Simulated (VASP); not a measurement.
# SiNi (Pnma) in VASP: further runs, part 2 of 3

VASP 6.6.1.

## 4. Single point, PBEsol, collinear spin, ferromagnetic start

This run uses another cell than the first one, of 11.80 Å³/atom.

File INCAR:

```
SYSTEM = SiNi
ALGO = Normal
EDIFF = 1E-6
ENCUT = 520
GGA = PS
ISIF = 2
ISMEAR = -1
ISPIN = 2
LASPH = .TRUE.
LCHARG = .FALSE.
LMAXMIX = 4
LORBIT = 11
LREAL = .FALSE.
LWAVE = .FALSE.
MAGMOM = 1 1 1 1 0 0 0 0
NBANDS = 42
NELM = 150
PREC = Accurate
SIGMA = 0.05
```

File KPOINTS:

```
k-points
0
G
  5 8 5
  0 0 0
```

File POSCAR:

```
SiNi
1.0
    5.0673066643      0.0000000000      0.0000000000
    0.0000000000      3.3798272263      0.0000000000
    0.0000000000      0.0000000000      5.5116986149
Ni Si
4 4
Direct
    0.9904249404      0.7500000000      0.8125906206
    0.5095750596      0.2500000000      0.3125906206
    0.4904249404      0.7500000000      0.6874093794
    0.0095750596      0.2500000000      0.1874093794
    0.6787722641      0.2500000000      0.9117116414
    0.8212277359      0.7500000000      0.4117116414
    0.1787722641      0.2500000000      0.5882883586
    0.3212277359      0.7500000000      0.0882883586
```

Potentials or basis: VASP PAW PBE potentials, release 64 (Ni, Si).

The run is started by

```
$ cat potpaw_PBE.64/Ni/POTCAR potpaw_PBE.64/Si/POTCAR > POTCAR
$ mpirun -np 1 vasp_std > vasp.out
```

OUTCAR:

```text
SYSTEM = SiNi
   EDIFF = 1E-6
   ENCUT = 520
   GGA = PS
   ISIF = 2
   ISMEAR = -1
   ISPIN = 2
   LASPH = .TRUE.
   LORBIT = 11
   LREAL = .FALSE.
   NELM = 150
   PREC = Accurate

 ion  position               nearest neighbor table
   1  0.990  0.750  0.813-   8 2.26   7 2.30   7 2.30   6 2.37   5 2.38   5 2.38   3 2.63   3 2.63
                             4 2.67   4 2.67
   2  0.510  0.250  0.313-   7 2.26   8 2.30   8 2.30   5 2.37   6 2.38   6 2.38   4 2.63   4 2.63
                             3 2.67   3 2.67
   3  0.490  0.750  0.687-   6 2.26   5 2.30   5 2.30   8 2.37   7 2.38   7 2.38   1 2.63   1 2.63
                             2 2.67   2 2.67
   4  0.010  0.250  0.187-   5 2.26   6 2.30   6 2.30   7 2.37   8 2.38   8 2.38   2 2.63   2 2.63
                             1 2.67   1 2.67
   5  0.679  0.250  0.912-   4 2.26   3 2.30   3 2.30   2 2.37   1 2.38   1 2.38   8 2.66   8 2.66
                             7 3.10   7 3.10
   6  0.821  0.750  0.412-   3 2.26   4 2.30   4 2.30   1 2.37   2 2.38   2 2.38   7 2.66   7 2.66
                             8 3.10   8 3.10
   7  0.179  0.250  0.588-   2 2.26   1 2.30   1 2.30   4 2.37   3 2.38   3 2.38   6 2.66   6 2.66
                             5 3.10   5 3.10
   8  0.321  0.750  0.088-   1 2.26   2 2.30   2 2.30   3 2.37   4 2.38   4 2.38   5 2.66   5 2.66
                             6 3.10   6 3.10

  LATTYP: Found a simple orthorhombic cell.
 ALAT       =     3.3798272263
 B/A-ratio  =     1.4992797930
 C/A-ratio  =     1.6307634225

  Lattice vectors:

 A1 = (   0.0000000000,  -3.3798272263,   0.0000000000)
 A2 = (   5.0673066643,   0.0000000000,   0.0000000000)
 A3 = (   0.0000000000,   0.0000000000,   5.5116986149)

Analysis of symmetry for initial positions (statically):
=====================================================================
 Subroutine PRICEL returns:
 Original cell was already a primitive cell.

 Routine SETGRP: Setting up the symmetry group for a
 simple orthorhombic supercell.

 Subroutine GETGRP returns: Found  8 space group operations
 (whereof  2 operations were pure point group operations)
 out of a pool of  8 trial point group operations.

The static configuration has the point symmetry S_2 .
 The point group associated with its full space group is D_2h.

Analysis of symmetry for dynamics (positions and initial velocities):
=====================================================================
 Subroutine PRICEL returns:
 Original cell was already a primitive cell.

 Routine SETGRP: Setting up the symmetry group for a
 simple orthorhombic supercell.

 Subroutine GETGRP returns: Found  8 space group operations
 (whereof  2 operations were pure point group operations)
 out of a pool of  8 trial point group operations.

The dynamic configuration has the point symmetry S_2 .
 The point group associated with its full space group is D_2h.

Analysis of structural, dynamic, and magnetic symmetry:
=====================================================================
 Subroutine PRICEL returns:
 Original cell was already a primitive cell.

 Routine SETGRP: Setting up the symmetry group for a
 simple orthorhombic supercell.

 Subroutine GETGRP returns: Found  8 space group operations
 (whereof  2 operations were pure point group operations)
 out of a pool of  8 trial point group operations.

The overall configuration has the point symmetry S_2 .
 The point group associated with its full space group is D_2h.

 Subroutine INISYM returns: Found  8 space group operations
[... 125 lines left out ...]
   EFERMI_NEDOS =   21; number of points for ismear=-14 and -15
   IALGO  =     38    algorithm
   IMIX   =      4    mixing-type and parameters
     AMIX     =   0.40;   BMIX     =  1.00
     AMIX_MAG =   1.60;   BMIX_MAG =  1.00
  volume/ion in A,a.u.               =      11.80        79.63
  Fermi-wavevector in a.u.,A,eV,Ry     =   1.375578  2.599465 25.745134  1.892214
  Thomas-Fermi vector in A             =   2.500901
   LORBIT       =     11    0 simple, 1 ext, 2 COOP (PROOUT), +10 PAW based schemes
   GGA     = PS    functional components
   LHFCALC =     F    Hartree Fock is set to
   AEXX    =    0.0000 exact exchange contribution
   IVDW    =     0    specifies the selected vdW correction
   LEPSILON=     F    determine dielectric tensor
   LRPA    =     F    only Hartree local field effects (RPA)
 spin polarized calculation
  energy-cutoff  :      520.00
  volume of cell :       94.40
 maximum number of plane-waves:      2563
 NGX is ok and might be reduce to    40

 number of electron      56.0000023 magnetization       0.0002136

 number of electron      56.0000023 magnetization      -0.0000007

 Free energy of the ion-electron system (eV)
  ---------------------------------------------------
  ext. energy  EPLUGINS =         0.00000000
  ---------------------------------------------------
  free energy    TOTEN  =       -52.28292899 eV

  energy without entropy =      -52.27123439  energy(sigma->0) =      -52.27708169

 E-fermi :  10.7233     XC(G=0): -12.4568

 val. band max:       10.6243695900   @ k =   0.2000   0.5000   0.0000
 cond. band min:      10.7594255238   @ k =   0.0000   0.3750   0.4000
 fundamental gap:      0.1350559338
 Fermi energy:        10.7233209586

 spin component 1

 k-point     1 :       0.0000    0.0000    0.0000
  band No.  band energies     occupation
      1      -2.5065      1.00000
      2       1.0687      1.00000
      3       2.1671      1.00000
      4       2.8915      1.00000
      5       4.0476      1.00000
      6       4.5915      1.00000
[... 1021 lines left out ...]
     39      18.1668      0.00000
     40      18.5159      0.00000

 [... further k-points ...]

 spin component 2

 k-point     1 :       0.0000    0.0000    0.0000
  band No.  band energies     occupation
      1      -2.5065      1.00000
      2       1.0687      1.00000
      3       2.1671      1.00000
      4       2.8915      1.00000
      5       4.0476      1.00000
      6       4.5915      1.00000
[... 1021 lines left out ...]
     39      18.1668      0.00000
     40      18.5159      0.00000

 [... further k-points ...]

 [bands above 40 left out]

------------------------ aborting loop because EDIFF is reached ----------------------------------------

  FORCE on cell =-STRESS in cart. coord.  units (eV):
  Direction    XX          YY          ZZ          XY          YZ          ZX
  --------------------------------------------------------------------------------------
  -------------------------------------------------------------------------------------
  Total        0.1714271      0.1089594      0.1388702     -0.0000000      0.0000000      0.0000000
  in kB        2.9095969      1.8493459      2.3570154     -0.0000000      0.0000000      0.0000000
  external PRESSURE =       2.3719861 kB  Pullay stress =       0.0000000 kB

 VOLUME and BASIS-vectors are now :
 -----------------------------------------------------------------------------
  energy-cutoff  :      520.00
  volume of cell :       94.40
      direct lattice vectors                 reciprocal lattice vectors
     5.067306664  0.000000000  0.000000000     0.197343494  0.000000000  0.000000000
     0.000000000  3.379827226  0.000000000     0.000000000  0.295873112  0.000000000
     0.000000000  0.000000000  5.511698615     0.000000000  0.000000000  0.181432272

 POSITION                                       TOTAL-FORCE (eV/Angst)
 -----------------------------------------------------------------------------------
      5.01879      2.53487      4.47875        -0.014188      0.000000      0.000364
      2.58217      0.84496      1.72291         0.014188      0.000000      0.000364
      2.48513      2.53487      3.78879        -0.014188      0.000000     -0.000364
      0.04852      0.84496      1.03294         0.014188     -0.000000     -0.000364
      3.43955      0.84496      5.02508         0.000018      0.000000     -0.004213
      4.16141      2.53487      2.26923        -0.000018      0.000000     -0.004213
      0.90589      0.84496      3.24247         0.000018      0.000000      0.004213
      1.62776      2.53487      0.48662        -0.000018      0.000000      0.004213
 -----------------------------------------------------------------------------------
    total drift:                                0.000000     -0.000000      0.000000

  FREE ENERGIE OF THE ION-ELECTRON SYSTEM (eV)
  ---------------------------------------------------
  free  energy   TOTEN  =       -52.2829289879 eV

  energy  without entropy=      -52.2712343927  energy(sigma->0) =      -52.27708169

 total charge

# of ion       s       p       d       tot
------------------------------------------
    1        0.516   0.677   8.468   9.660
    2        0.516   0.677   8.468   9.660
    3        0.516   0.677   8.468   9.660
    4        0.516   0.677   8.468   9.660
    5        0.760   0.861   0.000   1.621
    6        0.760   0.861   0.000   1.621
    7        0.760   0.861   0.000   1.621
    8        0.760   0.861   0.000   1.621
--------------------------------------------------
tot          5.101   6.152  33.871  45.124

 magnetization (x)

# of ion       s       p       d       tot
------------------------------------------
    1        0.000  -0.000   0.000   0.000
    2        0.000  -0.000   0.000   0.000
    3        0.000  -0.000   0.000   0.000
    4        0.000  -0.000   0.000   0.000
    5       -0.000  -0.000   0.000  -0.000
    6       -0.000  -0.000   0.000  -0.000
    7       -0.000  -0.000   0.000  -0.000
    8       -0.000  -0.000   0.000  -0.000
--------------------------------------------------
tot         -0.000  -0.000   0.000   0.000
```

Run time: 4.1 min. Hardware: 1 thread of AMD EPYC 9R45 (Zen 5), shared host; peak memory 0.37 GiB.

What came out:

| Property | Result |
| --- | --- |
| Free energy | -52.2829 eV |
| Pressure | 0.2 GPa |
| Largest force | 0.014 eV/Å |
| Band gap on the k mesh | zero (filled and empty bands overlap) |
| Net moment | 0.00 μB per cell |
| Valence electrons inside the program's atomic spheres | Ni 9.66; Si 1.62 |

Forces in eV/Å, atoms in the order of the input:
```
Ni  -0.014  0.000  0.000
Ni   0.014  0.000  0.000
Ni  -0.014  0.000  0.000
Ni   0.014  0.000  0.000
Si   0.000  0.000 -0.004
Si   0.000  0.000 -0.004
Si   0.000  0.000  0.004
Si   0.000  0.000  0.004
```

Levels at points of the mesh, in eV from the Fermi level:
Spin up:
```
           k point  band 25  band 26  band 27  band 28  band 29  band 30  band 31  band 32
(0.00, 0.00, 0.00)    -1.78    -1.44    -1.16    -0.93     0.69     1.40     3.29     3.69
(0.00, 0.50, 0.00)    -2.03    -2.03    -1.46    -1.46    -0.61    -0.61     2.07     2.07
```
Spin down:
| k point | band 25 | band 26 | band 27 | band 28 | band 29 | band 30 | band 31 | band 32 |
| --- | --- | --- | --- | --- | --- | --- | --- | --- |
| (0.00, 0.00, 0.00) | -1.78 | -1.44 | -1.16 | -0.93 | 0.69 | 1.40 | 3.29 | 3.69 |
| (0.00, 0.50, 0.00) | -2.03 | -2.03 | -1.46 | -1.46 | -0.61 | -0.61 | 2.07 | 2.07 |

Caveat: the moments typed at the start vanished in this run; the PAW data sets were made with another functional, which shifts forces and pressure a little.

## 5. Single point, PBEsol, collinear spin, ferromagnetic start

This run uses another cell than the first one, of 12.10 Å³/atom.

File INCAR:

```
SYSTEM = SiNi
PREC     = Accurate       ! precision mode
ENCUT    = 520            ! plane-wave cutoff, eV
EDIFF    = 1E-6           ! SCF threshold, eV
ISMEAR   = -1             ! smearing method
SIGMA    = 0.05           ! smearing width, eV
LREAL    = .False.        ! projectors in reciprocal space
LASPH    = .True.         ! aspherical terms in the spheres
NELM     = 150            ! most SCF steps
ALGO     = Normal         ! electronic algorithm
ISIF     = 2              ! what is computed and relaxed
LWAVE    = .False.        ! write WAVECAR
LCHARG   = .False.        ! write CHGCAR
ISPIN    = 2              ! spin polarisation
MAGMOM   = 0.5 0.5 0.5 0.5 0 0 0 0 ! initial moments
LORBIT   = 11             ! projections on sites
NUPDOWN  = 2.0            ! fixed moment
LMAXMIX  = 4              ! l up to which the mixer works
GGA      = PS             ! functional
NBANDS   = 42             ! bands
```

File KPOINTS:

```
regular mesh
0
Gamma
  5 7 4
  0 0 0
```

File POSCAR:

```
SiNi
1.0
    5.1731000000      0.0000000000      0.0000000000
    0.0000000000      3.3381000000      0.0000000000
    0.0000000000      0.0000000000      5.6049000000
Ni Si
4 4
Direct
    0.9922100000      0.7500000000      0.8124800000
    0.5077900000      0.2500000000      0.3124800000
    0.4922100000      0.7500000000      0.6875200000
    0.0077900000      0.2500000000      0.1875200000
    0.6787200000      0.2500000000      0.9175000000
    0.8212800000      0.7500000000      0.4175000000
    0.1787200000      0.2500000000      0.5825000000
    0.3212800000      0.7500000000      0.0825000000
```

The run is started by

```
$ cat potpaw_PBE.64/Ni/POTCAR potpaw_PBE.64/Si/POTCAR > POTCAR
$ mpirun -np 1 vasp_std > vasp.out
```

Wall time 9.4 min (1 thread of Oxide Virtual Turin-like, shared host); peak memory 0.33 GiB.

The run converged. Its results:

```
Free energy                                           : -51.5226 eV
Pressure                                              : -2.2 GPa
Largest force                                         : 0.166 eV/Å
Net moment                                            : 2.00 μB per cell
Site moments                                          : Ni +0.35; Si +0.07 μB
Valence electrons inside the program's atomic spheres : Ni 9.59; Si 1.62
```

Forces on the atoms (eV/Å):
```
Ni  -0.049  0.000 -0.159
Ni   0.049  0.000 -0.159
Ni  -0.049  0.000  0.159
Ni   0.049  0.000  0.159
Si  -0.024  0.000  0.024
Si   0.024  0.000  0.024
Si  -0.024  0.000 -0.024
Si   0.024  0.000 -0.024
```

Stress tensor (GPa, compression positive):
```
-2.76  0.00  0.00
 0.00 -3.22  0.00
 0.00  0.00 -0.57
```

Caveat: the PAW data sets were made with another functional, which shifts forces and pressure a little; the total moment is fixed, so each spin has its own Fermi level and the state may be an excited one.

[end of part 2 of 3]

The gap in the log of VASP goes by the Fermi energy; the results here count the filled bands.